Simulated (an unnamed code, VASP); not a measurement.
**Two plane-wave programs on Li6Fe2Se**

```xyz
9
Lattice="6.3407 0.0000 0.0000 -3.1704 5.4912 0.0000 0.0000 0.0000 4.6377" Properties=species:S:1:pos:R:3 pbc="T T T"
Li    4.5584    1.0290    1.2262
Li    3.1704    3.4332    1.2262
Li    1.7823    1.0290    1.2262
Li   -1.3881    4.4622    3.4115
Li    0.0000    2.0580    3.4115
Li    1.3881    4.4622    3.4115
Fe    3.1704    1.8304    3.4602
Fe    0.0000    3.6608    1.1775
Se    0.0000    0.0000    0.0000
```

Change from the starting cell: species swapped into the Cs2SnF6 type (P-3m1, No. 164).

Alike in both runs: functional PBE; k mesh 6 × 6 × 4; occupations gaussian, width 0.1 eV; collinear spin.

The unnamed code relaxed the structure, and its values are those at the end. VASP's run is a single point on that final structure, the one shown.

|  | VASP | unnamed code |
| --- | --- | --- |
| version | VASP 6.6.1 | unnamed code |
| potentials or method | VASP PAW PBE potentials, release 64 (Li_sv, Fe, Se) | scalar-relativistic, plane waves, PAW |
| plane-wave cutoff (eV) | 520 | 420 |
| valence electrons in the cell | 40 | 66 |

The unnamed code gave:

| Property | Result |
| --- | --- |
| gap on the k mesh at the Fermi level (eV) | none |
| rms of the force components (eV/Å) | 0.013 |
| net moment per atom (μB) | 0.65 |
| size of the moment on the site where the two differ most (μB) | 3.05 |

Estimate VASP's values.

gap on the k mesh at the Fermi level (eV): none; rms of the force components (eV/Å): 0.011; net moment per atom (μB): 0.64; size of the moment on the site where the two differ most (μB): 3.02.

Site moments also hang on the region over which each program counts them. A gap of «none» marks a metal or a gap that the smearing closes. VASP's potentials hold 40 valence electrons a cell and the unnamed code's 66, so a difference there can come from the potentials and not from the codes.

Noted on VASP's run: the cutoff is under 1.25 times that of the potentials, so the pressure is a little rough.

How long it took:

- unnamed code: 134 s of wall time on 1 thread of an AMD EPYC 9R14 (Zen 4), started by `dft run input.yaml --threads 1 --pin off --max-ram 2560MiB --backend cpu --events-out ev --progress --plain --runs-dir out`.

Each time is that of a single run on a host shared with other jobs, which can slow it. The unnamed code's time covers its whole relaxation, of 11 steps. The unnamed code was a development build.
